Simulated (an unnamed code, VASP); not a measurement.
**Two plane-wave programs on Li5BiS**

The input INCAR:

```
SYSTEM = Li5BiS
PREC = Accurate
ENCUT = 600
EDIFF = 1E-6
ISMEAR = 0
SIGMA = 0.1
LREAL = .False.
LASPH = .True.
NELM = 100
ALGO = Normal
ISIF = 3
LWAVE = .False.
LCHARG = .False.
GGA = PE
IBRION = 2
NSW = 90
EDIFFG = -0.04
```

Contents of KPOINTS:

```
regular mesh
0
Gamma
  4 4 4
  0 0 0
```

File POSCAR:

```
Li5BiS
1.0
    0.0000000000      3.7882810800      3.7882810800
    3.7882810800      0.0000000000      3.7882810800
    3.7882810800      3.7882810800      0.0000000000
Li Bi S
5 1 1
Direct
    0.4083694200      0.4083694200      0.4083694200
    0.4083694200      0.4083694200      0.7748917300
    0.4083694200      0.7748917300      0.4083694200
    0.7748917300      0.4083694200      0.4083694200
    0.7500000000      0.7500000000      0.7500000000
    0.2500000000      0.2500000000      0.2500000000
    0.0000000000      0.0000000000      0.0000000000
```

Input for the unnamed code:

```yaml
crystal:
  lattice:
    - [0.0, 3.78828108, 3.78828108]
    - [3.78828108, 0.0, 3.78828108]
    - [3.78828108, 3.78828108, 0.0]
  atoms:
    - { symbol: Li, position: [0.40836942, 0.40836942, 0.40836942] }
    - { symbol: Li, position: [0.40836942, 0.40836942, 0.77489173] }
    - { symbol: Li, position: [0.40836942, 0.77489173, 0.40836942] }
    - { symbol: Li, position: [0.77489173, 0.40836942, 0.40836942] }
    - { symbol: Li, position: [0.75, 0.75, 0.75] }
    - { symbol: Bi, position: [0.25, 0.25, 0.25] }
    - { symbol: S, position: [0.0, 0.0, 0.0] }
basis:
  ecutwfc: 420
kpoints:
  mp_grid: { grid: [4, 4, 4] }
hamiltonian:
  xc: pbe
scf:
  occupations: { method: gaussian, width: 0.1 }
  lower_state_search: "off"
output:
  forces: true
  stress: true
  eigenvalues: true
relax:
  adjacent_minimum: "off"
  f_tol: 0.04
  max_steps: 70
  cell: { stress_tol: 0.4 }
```

Alike in both runs: task relaxation of cell and atoms; functional PBE; k mesh 4 × 4 × 4; occupations gaussian, width 0.1 eV; no spin polarisation.

|  | VASP | unnamed code |
| --- | --- | --- |
| version | VASP 6.6.1 | unnamed code |
| potentials or method | VASP PAW PBE potentials, release 64 (Li_sv, Bi_d, S) | scalar-relativistic, plane waves, PAW |
| plane-wave cutoff (eV) | 600 | 420 |
| valence electrons in the cell | 36 | 36 |

```csv
,VASP,unnamed code,unnamed code less VASP
"gap on the k mesh at the Fermi level, each at its own relaxed structure (eV)",none,none,-
relaxed volume (Å³/atom),28.08,33.07,+4.988
relaxed length of the cell vector where the two differ most in proportion (Å),6.526,6.892,+0.3656
```

A gap of «none» marks a metal or a gap that the smearing closes. One of these differences is far larger than is usual between the two programs; its cause wasn't traced.

Spin-orbit coupling is off throughout. Noted on VASP's run: the cutoff is under 1.25 times that of the potentials, so the pressure is a little rough; the volume moved by over 15 %.

Run times:

- unnamed code: 32 s of wall time on 1 thread of an Arm Neoverse V1, started by `dft run input.yaml --threads 1 --pin off --max-ram 2048MiB --backend cpu --events-out ev --progress --plain --runs-dir out`.

Each time is that of a single run on a shared host, so it is rough. The unnamed code's time covers its whole relaxation, of 10 steps. The unnamed code was a development build. These times show the scale of the cost.
